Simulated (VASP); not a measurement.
Te2Mo: single point with PBE

Crystal: Te2Mo.

```
CELL_PARAMETERS angstrom
3.51820 0.00000 0.00000
-1.75910 3.04685 0.00000
0.00000 0.00000 13.97360
ATOMIC_POSITIONS crystal
Te 0.33333 0.66667 0.62100
Te 0.66667 0.33333 0.12100
Te 0.33333 0.66667 0.87900
Te 0.66667 0.33333 0.37900
Mo 0.33333 0.66667 0.25000
Mo 0.66667 0.33333 0.75000
```

```json
{
  "Program": "VASP 6.6.1",
  "Task": "single point",
  "Functional": "PBE",
  "Potentials or basis": "VASP PAW PBE potentials, release 64 (Te, Mo_sv)",
  "Cutoff": "500 eV",
  "k mesh": "8 × 8 × 2",
  "Occupations": "gaussian, width 0.2 eV",
  "Spin": "no spin polarisation",
  "Dipole correction": "no",
  "Further INCAR settings": "ALGO = Normal; EDIFF = 1e-06; NBANDS = 35"
}
```

The pressure is 2.9 GPa and the largest force is 0.188 eV/Å. The band gap on the k mesh is 0.80 eV (least direct gap 1.21 eV).

Forces in eV/Å, atoms in the order of the input:
```
Te   0.000  0.000 -0.188
Te   0.000  0.000 -0.188
Te   0.000  0.000  0.188
Te   0.000  0.000  0.188
Mo   0.000  0.000  0.000
Mo   0.000  0.000  0.000
```

Stress tensor (GPa, compression positive):
```
2.70 0.00 0.00
0.00 2.70 0.00
0.00 0.00 3.45
```

Levels at points of the mesh, in eV from the valence-band top:
```csv
k point,band 23,band 24,band 25,band 26,band 27,band 28,band 29,band 30
"(0.00, 0.00, 0.00)",-1.03,-1.03,-0.32,0.00,2.90,2.90,3.03,3.03
"(0.50, 0.00, 0.00)",-1.02,-0.96,-0.61,-0.32,1.26,1.32,1.45,1.78
"(0.00, 0.00, 0.50)",-1.04,-1.04,-0.08,-0.08,2.94,2.94,2.94,2.94
"(0.50, 0.00, 0.50)",-0.97,-0.97,-0.47,-0.47,1.28,1.28,1.64,1.64
```

Wall time 2.4 min on 1 thread of Intel Xeon 8481C (shared host), peak memory 0.32 GiB.

Caveat: spin-orbit coupling is left out, which moves the levels of the heavy elements; this functional lacks dispersion, which binds layers or chains, so the pressure and a relaxed spacing across them are unreliable. PBE gaps usually lie below the measured ones, often by a third to a half.
